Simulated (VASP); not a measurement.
# Zn2CdSe3 (R-3m) in VASP: a series of runs

Zn2CdSe3 is run at these levels: PBE; tasks: single point, relaxation of cell and atoms.

All numbers are computed with VASP 6.6.1; they aren't measurements. Logs are shortened: lines on timing, memory, paths and dates and some standing lists are left out, and cuts for length are marked.

## Step 1: The cell of the first run

It takes space group R-3m (No. 166, trigonal). Conventional cell: a = 7.885 Å, b = 7.885 Å, c = 8.512 Å, α = 90.00°, β = 90.00°, γ = 120.00°. Within 3.3 Å of Zn (site symmetry 3m) lie 1 Zn at 2.46 Å and 3 Se at 2.79 Å and 1 Cd at 3.02 Å. Within 3.5 Å of Cd (site symmetry -3m) lie 6 Se at 2.68 Å and 2 Zn at 3.02 Å. Se (site symmetry 2/m) has 2 Cd at 2.68 Å and 2 Zn at 2.79 Å and 4 Se at 3.64 Å within 3.7 Å.

The cell was generated, and may not be a known phase.

## Step 2: Single point, PBE

Input file INCAR:

```
ALGO = Normal
EDIFF = 1E-6
ENCUT = 500
GGA = PE
GGA_COMPAT = F
ISIF = 2
ISMEAR = 0
LASPH = T
LCHARG = F
LREAL = F
LWAVE = F
NBANDS = 36
NELM = 120
PREC = Accurate
SIGMA = 0.15
```

Input file KPOINTS:

```
k-points
0
Gamma
  3 3 3
```

Input file POSCAR:

```
Zn2CdSe3
1.0
    3.9423380689      2.2761099443      2.8372309127
   -3.9423380689      2.2761099443      2.8372309127
    0.0000000000     -4.5522198917      2.8372309103
Zn Cd Se
2 1 3
Direct
    0.6446394632      0.6446394632      0.6446394632
    0.3553605368      0.3553605368      0.3553605368
    0.0000000000      0.0000000000      0.0000000000
    0.0000000000      0.5000000000      0.0000000000
    0.5000000000      0.0000000000      0.0000000000
    0.0000000000      0.0000000000      0.5000000000
```

Potentials or basis: VASP PAW PBE potentials, release 64 (Zn, Cd, Se).

Launch:

```
$ cat potpaw_PBE.64/Zn/POTCAR potpaw_PBE.64/Cd/POTCAR potpaw_PBE.64/Se/POTCAR > POTCAR
$ mpirun -np 1 vasp_std > vasp.out
```

OUTCAR:

```text
EDIFF = 1E-6
   ENCUT = 500
   GGA = PE
   ISIF = 2
   ISMEAR = 0
   LASPH = T
   LREAL = F
   NELM = 120
   PREC = Accurate

 ion  position               nearest neighbor table
   1  0.645  0.645  0.645-   2 2.46   6 2.79   5 2.79   4 2.79   3 3.02
   2  0.355  0.355  0.355-   1 2.46   6 2.79   5 2.79   4 2.79   3 3.02
   3  0.000  0.000  0.000-   4 2.68   5 2.68   4 2.68   5 2.68   6 2.68   6 2.68   1 3.02   2 3.02

   4  0.000  0.500  0.000-   3 2.68   3 2.68   1 2.79   2 2.79
   5  0.500  0.000  0.000-   3 2.68   3 2.68   1 2.79   2 2.79
   6  0.000  0.000  0.500-   3 2.68   3 2.68   1 2.79   2 2.79

  LATTYP: Found a trigonal (rhomboedric) cell.
 ALAT       =     5.3640083128
 COS(alpha) =    -0.0803359762

  Lattice vectors:

 A1 = (   3.9423380689,   2.2761099443,   2.8372309127)
 A2 = (  -3.9423380689,   2.2761099443,   2.8372309127)
 A3 = (   0.0000000000,  -4.5522198917,   2.8372309103)

Analysis of symmetry for initial positions (statically):
=====================================================================
 Subroutine PRICEL returns:
 Original cell was already a primitive cell.

 Routine SETGRP: Setting up the symmetry group for a
 trigonal (rhombohedral) supercell.

 Subroutine GETGRP returns: Found 12 space group operations
 (whereof 12 operations were pure point group operations)
 out of a pool of 12 trial point group operations.

The static configuration has the point symmetry D_3d.

Analysis of symmetry for dynamics (positions and initial velocities):
=====================================================================
 Subroutine PRICEL returns:
 Original cell was already a primitive cell.

 Routine SETGRP: Setting up the symmetry group for a
 trigonal (rhombohedral) supercell.

 Subroutine GETGRP returns: Found 12 space group operations
 (whereof 12 operations were pure point group operations)
 out of a pool of 12 trial point group operations.

The dynamic configuration has the point symmetry D_3d.

 Subroutine INISYM returns: Found 12 space group operations
 (whereof 12 operations are pure point group operations),
 and found     1 'primitive' translations

----------------------------------------------------------------------------------------

                                     Primitive cell

  volume of cell :     152.7542

  direct lattice vectors                    reciprocal lattice vectors
     3.942338069  2.276109944  2.837230913     0.126828291  0.073224348  0.117485444
    -3.942338069  2.276109944  2.837230913    -0.126828291  0.073224348  0.117485444
     0.000000000 -4.552219892  2.837230910     0.000000000 -0.146448696  0.117485444

  length of vectors
     5.364008313  5.364008313  5.364008313     0.187749967  0.187749967  0.187749967

  position of ions in fractional coordinates (direct lattice)
     0.644639463  0.644639463  0.644639463
     0.355360537  0.355360537  0.355360537
     0.000000000  0.000000000  0.000000000
     1.000000000  0.500000000  1.000000000
     0.500000000  1.000000000  1.000000000
     1.000000000  1.000000000  0.500000000

  ion indices of the primitive-cell ions
   primitive index   ion index
                 1           1
                 2           2
                 3           3
                 4           4
                 5           5
                 6           6

----------------------------------------------------------------------------------------

 KPOINTS: k-points

Automatic generation of k-mesh.
 Grid dimensions read from file:
 generate k-points for:    3    3    3

 Generating k-lattice:

  Cartesian coordinates                     Fractional coordinates (reciprocal lattice)
     0.042276097  0.024408116  0.039161815     0.333333333 -0.000000000  0.000000000
    -0.042276097  0.024408116  0.039161815    -0.000000000  0.333333333  0.000000000
     0.000000000 -0.048816232  0.039161815    -0.000000000 -0.000000000  0.333333333

  Length of vectors
     0.062583322  0.062583322  0.062583322

  Shift w.r.t. Gamma in fractional coordinates (k-lattice)
     0.000000000  0.000000000  0.000000000

 Subroutine IBZKPT returns following result:
 ===========================================

 Found      6 irreducible k-points:

 Following reciprocal coordinates:
            Coordinates               Weight
  0.000000  0.000000  0.000000      1.000000
  0.333333  0.000000 -0.000000      6.000000
  0.333333  0.333333 -0.000000      6.000000
 -0.333333  0.333333  0.000000      6.000000
  0.333333  0.333333  0.333333      2.000000
 -0.333333  0.333333  0.333333      6.000000
   k-points           NKPTS =      6   k-points in BZ     NKDIM =      6   number of bands    NBANDS=     36
   number of dos      NEDOS =    301   number of ions     NIONS =      6
   total plane-waves  NPLWV =  64000
   dimension x,y,z NGX =    40 NGY =   40 NGZ =   40
   dimension x,y,z NGXF=    80 NGYF=   80 NGZF=   80
   ions per type =               2   1   3
   NGX,Y,Z   is equivalent  to a cutoff of  12.40, 12.40, 12.40 a.u.
   NGXF,Y,Z  is equivalent  to a cutoff of  24.79, 24.79, 24.79 a.u.
 SYSTEM =  unknown system
   PREC   = accura    normal or accurate (medium, high low for compatibility)
   ISTART =      0    job   : 0-new  1-cont  2-samecut
   ICHARG =      2    charge: 1-file 2-atom 10-const
   ISPIN  =      1    spin polarized calculation?
   LNONCOLLINEAR =      F non collinear calculations
   LSORBIT =      F    spin-orbit coupling
   LASPH  =      T    aspherical Exc in radial PAW
   ENCUT  =  500.0 eV  36.75 Ry    6.06 a.u.   9.78  9.78  9.78*2*pi/ulx,y,z
   NELM   =    120;   NELMIN=  2; NELMDL= -5     # of ELM steps
   EDIFF  = 0.1E-05   stopping-criterion for ELM
   LREAL  =      F    real-space projection
   EDIFFG = 0.1E-04   stopping-criterion for IOM
   NSW    =      0    number of steps for IOM
   IBRION =     -1    ionic relax: 0-MD 1-quasi-New 2-CG
   NFREE  =      0    steps in history (QN), initial steepest desc. (CG)
   ISIF   =      2    stress and relaxation
   ISYM   =      2    0-nonsym 1-usesym 2-fastsym
   POTIM  = 0.5000    time-step for ionic-motion
   TEBEG  =    0.0;   TEEND  =   0.0 temperature during run
   PSTRESS=    0.0 pullay stress
   NELECT =      54.0000    total number of electrons
   NUPDOWN=      -1.0000    fix difference up-down
   EMIN   =  10.00;   EMAX   =-10.00  energy-range for DOS
   EFERMI =   0.00;   METHOD = LEGACY
   ISMEAR =     0;   SIGMA  =   0.15  broadening in eV -4-tet -1-fermi 0-gaus
   EFERMI_NEDOS =   21; number of points for ismear=-14 and -15
   IALGO  =     38    algorithm
   IMIX   =      4    mixing-type and parameters
     AMIX     =   0.40;   BMIX     =  1.00
     AMIX_MAG =   1.60;   BMIX_MAG =  1.00
  volume/ion in A,a.u.               =      25.46       171.81
  Fermi-wavevector in a.u.,A,eV,Ry     =   1.157555  2.187462 18.230912  1.339934
  Thomas-Fermi vector in A             =   2.294166
   LORBIT       =      0    0 simple, 1 ext, 2 COOP (PROOUT), +10 PAW based schemes
   GGA     = PE    functional components
   LHFCALC =     F    Hartree Fock is set to
   AEXX    =    0.0000 exact exchange contribution
   IVDW    =     0    specifies the selected vdW correction
   LEPSILON=     F    determine dielectric tensor
   LRPA    =     F    only Hartree local field effects (RPA)
 non-spin polarized calculation
 Gauss-broadening in eV      SIGMA  =   0.15
  energy-cutoff  :      500.00
  volume of cell :      152.75
 maximum number of plane-waves:      3886
   NGX = 19   NGY = 19   NGZ = 19

 number of electron      53.9999956 magnetization

 Free energy of the ion-electron system (eV)
  ---------------------------------------------------
  ext. energy  EPLUGINS =         0.00000000
  ---------------------------------------------------
  free energy    TOTEN  =       -12.83709664 eV

  energy without entropy =      -12.77771840  energy(sigma->0) =      -12.80740752

 E-fermi :   1.0097     XC(G=0):  -9.1893

 val. band max:        0.9251934821   @ k =   0.3333   0.0000  -0.0000
 cond. band min:       1.0162552371   @ k =   0.3333   0.3333  -0.0000
 fundamental gap:      0.0910617550
 Fermi energy:         1.0097142497

 k-point     1 :       0.0000    0.0000    0.0000
  band No.  band energies     occupation
      1     -11.8737      2.00000
      2     -10.8929      2.00000
      3     -10.8929      2.00000
      4      -7.2256      2.00000
      5      -7.0384      2.00000
      6      -7.0384      2.00000
[... 28 lines left out ...]
     35       7.0328      0.00000
     36       7.7814      0.00000

 k-point     2 :       0.3333    0.0000   -0.0000
  band No.  band energies     occupation
      1     -11.6504      2.00000
      2     -10.9490      2.00000
      3     -10.8868      2.00000
      4      -7.2507      2.00000
      5      -7.2156      2.00000
      6      -7.0617      2.00000
[... 28 lines left out ...]
     35       7.8534      0.00000
     36       8.3561      0.00000

 k-point     3 :       0.3333    0.3333   -0.0000
  band No.  band energies     occupation
      1     -11.4081      2.00000
      2     -10.9859      2.00000
      3     -10.8925      2.00000
      4      -7.3620      2.00000
      5      -7.2688      2.00000
      6      -7.0920      2.00000
[... 28 lines left out ...]
     35       8.6632      0.00000
     36       9.0173      0.00000

 k-point     4 :      -0.3333    0.3333    0.0000
  band No.  band energies     occupation
      1     -11.4476      2.00000
      2     -10.9426      2.00000
      3     -10.8911      2.00000
      4      -7.3587      2.00000
      5      -7.2778      2.00000
      6      -7.0862      2.00000
[... 28 lines left out ...]
     35       8.0045      0.00000
     36       8.7367      0.00000

 k-point     5 :       0.3333    0.3333    0.3333
  band No.  band energies     occupation
      1     -11.1148      2.00000
      2     -10.9742      2.00000
      3     -10.9742      2.00000
      4      -7.3605      2.00000
      5      -7.3605      2.00000
      6      -7.3046      2.00000
[... 28 lines left out ...]
     35       7.8286      0.00000
     36       9.6133      0.00000

 k-point     6 :      -0.3333    0.3333    0.3333
  band No.  band energies     occupation
      1     -11.2436      2.00000
      2     -10.9715      2.00000
      3     -10.8391      2.00000
      4      -7.3599      2.00000
      5      -7.3563      2.00000
      6      -7.2845      2.00000
[... 28 lines left out ...]
     35       7.8627      0.00000
     36       7.9459      0.00000

------------------------ aborting loop because EDIFF is reached ----------------------------------------

  FORCE on cell =-STRESS in cart. coord.  units (eV):
  Direction    XX          YY          ZZ          XY          YZ          ZX
  --------------------------------------------------------------------------------------
  -------------------------------------------------------------------------------------
  Total        0.4477220      0.4477220      0.4693655      0.0000000     -0.0000000      0.0000000
  in kB        4.6959771      4.6959771      4.9229870      0.0000000     -0.0000000      0.0000000
  external PRESSURE =       4.7716471 kB  Pullay stress =       0.0000000 kB

 VOLUME and BASIS-vectors are now :
 -----------------------------------------------------------------------------
  energy-cutoff  :      500.00
  volume of cell :      152.75
      direct lattice vectors                 reciprocal lattice vectors
     3.942338069  2.276109944  2.837230913     0.126828291  0.073224348  0.117485444
    -3.942338069  2.276109944  2.837230913    -0.126828291  0.073224348  0.117485444
     0.000000000 -4.552219892  2.837230910     0.000000000 -0.146448696  0.117485444

 POSITION                                       TOTAL-FORCE (eV/Angst)
 -----------------------------------------------------------------------------------
      0.00000     -0.00000      5.48697         0.000000     -0.000000      0.046296
      0.00000     -0.00000      3.02472         0.000000      0.000000     -0.046296
      0.00000      0.00000      0.00000         0.000000     -0.000000      0.000000
     -1.97117      1.13805      1.41862         0.000000     -0.000000      0.000000
      1.97117      1.13805      1.41862         0.000000     -0.000000     -0.000000
      0.00000     -2.27611      1.41862        -0.000000     -0.000000     -0.000000
 -----------------------------------------------------------------------------------
    total drift:                                0.000000      0.000000     -0.000000

  FREE ENERGIE OF THE ION-ELECTRON SYSTEM (eV)
  ---------------------------------------------------
  free  energy   TOTEN  =       -12.8370966420 eV

  energy  without entropy=      -12.7777184042  energy(sigma->0) =      -12.80740752
```

It took 50 s on 1 thread of Intel Xeon (Emerald Rapids), shared host; peak memory 0.25 GiB.

What came out:

* Free energy: -12.8371 eV
* Pressure: 0.5 GPa
* Largest force: 0.046 eV/Å
* Band gap on the k mesh: zero (bands 27 and 28 overlap by 0.58 eV)

Forces in eV/Å, atoms in the order of the input:
```
Zn   0.000  0.000  0.046
Zn   0.000  0.000 -0.046
Cd   0.000  0.000  0.000
Se   0.000  0.000  0.000
Se   0.000  0.000  0.000
Se   0.000  0.000  0.000
```

Caveat: the k points lie up to 0.39 Å⁻¹ apart, too coarse for converged energies and pressures of a metal; semilocal functionals underestimate gaps, and a narrow one can read as zero.

## Step 3: Relaxation of cell and atoms, PBE

This run uses another cell than the first one, of 22.09 Å³/atom.

Input file INCAR:

```
SYSTEM = Zn2CdSe3
PREC = Accurate ; ENCUT = 500
EDIFF = 1E-7 ; ISMEAR = 0
SIGMA = 0.15 ; LREAL = .FALSE.
LASPH = .TRUE. ; NELM = 120
ALGO = Normal ; ISIF = 3
LWAVE = .FALSE. ; LCHARG = .FALSE.
GGA = PE ; IBRION = 2
NSW = 36 ; EDIFFG = -0.08
GGA_COMPAT = .FALSE. ; NELMIN = 4
```

Input file KPOINTS:

```
Automatic mesh
0
G
  3 3 3
  0 0 0
```

Input file POSCAR:

```
Zn2CdSe3
1.0
    3.2634462700      1.8841515800      3.5930254500
   -3.2634462700      1.8841515800      3.5930254500
    0.0000000000     -3.7683031600      3.5930254500
Zn Cd Se
2 1 3
Direct
    0.2959013600      0.2959013600      0.2959013600
    0.7040986400      0.7040986400      0.7040986400
    0.5000000000      0.5000000000      0.5000000000
    0.0000000000      0.0000000000      0.5000000000
    0.5000000000      0.0000000000      0.0000000000
    0.0000000000      0.5000000000      0.0000000000
```

Potentials or basis: VASP PAW PBE potentials, release 64 (Zn, Cd, Se).

Launch:

```
$ cat potpaw_PBE.64/Zn/POTCAR potpaw_PBE.64/Cd/POTCAR potpaw_PBE.64/Se/POTCAR > POTCAR
$ mpirun -np 1 vasp_std > vasp.out
```

Run time: 5.5 min. Hardware: 1 thread of Intel Xeon (Emerald Rapids), shared host; peak memory 0.25 GiB.

Results (log left out):

```
Free energy                           : -12.2752 eV
Relaxed volume                        : 25.40 Å³/atom
Relaxed cell                          : a = 5.728 Å, b = 5.728 Å, c = 5.728 Å, α = 66.84°, β = 66.84°, γ = 66.84°
Space group after relaxing (to 0.1 Å) : R-3m (No. 166)
Energy gained by relaxing             : 335.5 meV/atom
Ionic steps                           : 11
Pressure after relaxing               : 0.2 GPa
Largest force after relaxing          : 0.028 eV/Å
Band gap on the k mesh                : zero (bands 27 and 28 overlap by 0.75 eV)
```

Forces on the atoms (eV/Å):
```
Zn   0.000  0.000 -0.028
Zn   0.000  0.000  0.028
Cd   0.000  0.000  0.000
Se   0.000  0.000  0.000
Se   0.000  0.000  0.000
Se   0.000  0.000  0.000
```

Stress tensor (GPa, compression positive):
```
0.17 0.00 0.00
0.00 0.17 0.00
0.00 0.00 0.27
```

Step by step:
```tsv
step	energy change (eV)	largest force (eV/Å)	pressure (GPa)	volume (Å³)
1	0.0000	2.6356	14.44	132.56
2	-1.7476	0.3486	-2.04	173.33
3	-1.8260	0.3245	0.19	161.31
4	-1.8292	0.3542	-0.39	163.93
5	-1.8297	0.3482	-0.26	163.27
6	-1.8566	0.3619	-0.25	162.35
7	-1.9277	0.3778	-0.18	159.49
8	-1.9925	0.3598	0.39	153.38
9	-2.0106	0.0003	-0.40	154.56
10	-2.0108	0.0342	-0.33	154.44
11	-2.0130	0.0277	0.21	152.37
```

Final structure:
```
Zn Cd Se
1.0
     3.15453    1.82127    4.42020
    -3.15453    1.82127    4.42020
     0.00000   -3.64253    4.42020
Zn Cd Se
2 1 3
Direct
  0.30345 0.30345 0.30345
  0.69655 0.69655 0.69655
  0.50000 0.50000 0.50000
  0.00000 0.00000 0.50000
  0.50000 0.00000 0.00000
  0.00000 0.50000 0.00000
```

Levels at points of the mesh, in eV from the Fermi level:
| k point | band 23 | band 24 | band 25 | band 26 | band 27 | band 28 | band 29 | band 30 | band 31 | band 32 |
| --- | --- | --- | --- | --- | --- | --- | --- | --- | --- | --- |
| (0.00, 0.00, 0.00) | -2.72 | -1.62 | -1.62 | 0.01 | 0.42 | 0.66 | 1.34 | 1.34 | 2.52 | 2.52 |

Caveat: the k points lie up to 0.41 Å⁻¹ apart in the final cell, too coarse for converged energies and pressures of a metal; semilocal functionals underestimate gaps, and a narrow one can read as zero.

The gap in the log of VASP goes by the Fermi energy; the results here count the filled bands.